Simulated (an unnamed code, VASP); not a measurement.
Two plane-wave programs on HfH2F2

The input INCAR:

```
PREC = Accurate ; ENCUT = 520
EDIFF = 1E-6 ; ISMEAR = 0
SIGMA = 0.1 ; LREAL = False
LASPH = True ; NELM = 60
ALGO = Normal ; ISIF = 2
LWAVE = False ; LCHARG = True
GGA = PE ; LELF = True
LVHAR = True ; NBANDS = 21
```

KPOINTS

```
regular mesh
0
Gamma
  6 6 6
```

File POSCAR:

```
HfH2F2
1.0
   -1.8146909800      1.8146909800      4.1633809600
    1.8146909800     -1.8146909800      4.1633809600
    1.8146909800      1.8146909800     -4.1633809600
Hf H F
1 2 2
Direct
    0.0000000000      0.0000000000      0.0000000000
    0.7500000000      0.2500000000      0.5000000000
    0.2500000000      0.7500000000      0.5000000000
    0.3800000000      0.3800000000      0.0000000000
    0.6200000000      0.6200000000      0.0000000000
```

Input for the unnamed code:

```yaml
crystal:
  lattice:
    - [-1.81469098, 1.81469098, 4.16338096]
    - [1.81469098, -1.81469098, 4.16338096]
    - [1.81469098, 1.81469098, -4.16338096]
  atoms:
    - { symbol: Hf, position: [0.0, 0.0, 0.0] }
    - { symbol: H, position: [0.75, 0.25, 0.5] }
    - { symbol: H, position: [0.25, 0.75, 0.5] }
    - { symbol: F, position: [0.38, 0.38, 0.0] }
    - { symbol: F, position: [0.62, 0.62, 0.0] }
basis:
  ecutwfc: 420
kpoints:
  mp_grid: { grid: [6, 6, 6] }
hamiltonian:
  xc: pbe
scf:
  occupations: { method: gaussian, width: 0.1 }
  lower_state_search: "off"
output:
  forces: true
  stress: true
  eigenvalues: true
```

Change from the starting cell: species swapped into the NdNi2Sn2 type (I4/mmm, No. 139).

Alike in both runs: task single point; functional PBE; k mesh 6 × 6 × 6; occupations gaussian, width 0.1 eV; no spin polarisation.

```csv
,VASP,unnamed code
version,VASP 6.6.1,unnamed code
potentials or method,"VASP PAW PBE potentials, release 64 (Hf_pv, H, F)","scalar-relativistic, plane waves, PAW"
plane-wave cutoff (eV),520,420
valence electrons in the cell,26,42
```

```csv
,VASP,unnamed code,unnamed code less VASP
gap on the k mesh at the Fermi level (eV),none,none,-
pressure (GPa),-13.4,-12.7,+0.73
"traceless stress, the component that is largest in VASP (GPa)",5.74,5.47,-0.267
rms of the force components (eV/Å),0.664,0.661,-0.0037
```

Atom by atom the forces differ by 0.004 eV/Å (rms over components). A gap of «none» marks a metal or a gap that the smearing closes. VASP's potentials hold 26 valence electrons a cell and the unnamed code's 42, so a difference there can come from the potentials and not from the codes.

The k mesh is coarse, so the values compare programs but aren't converged. Spin-orbit coupling is off throughout.

Run times:

|  | unnamed code | VASP |
| --- | --- | --- |
| wall time | 3 s | not given |
| run on | 1 thread | 1 core |
| processor | Arm Neoverse V1 | Intel Xeon 8259CL |
| launch command | `dft run input.yaml --threads 1 --pin off --max-ram 2560MiB --backend cpu --events-out ev --progress --plain --runs-dir out` | `mpirun -np 1 vasp_std > vasp.out` |

Each run was timed once on a host shared with other jobs, which can slow it. A time includes anything else that the run computed. The unnamed code was a development build. These times show the scale of the cost.
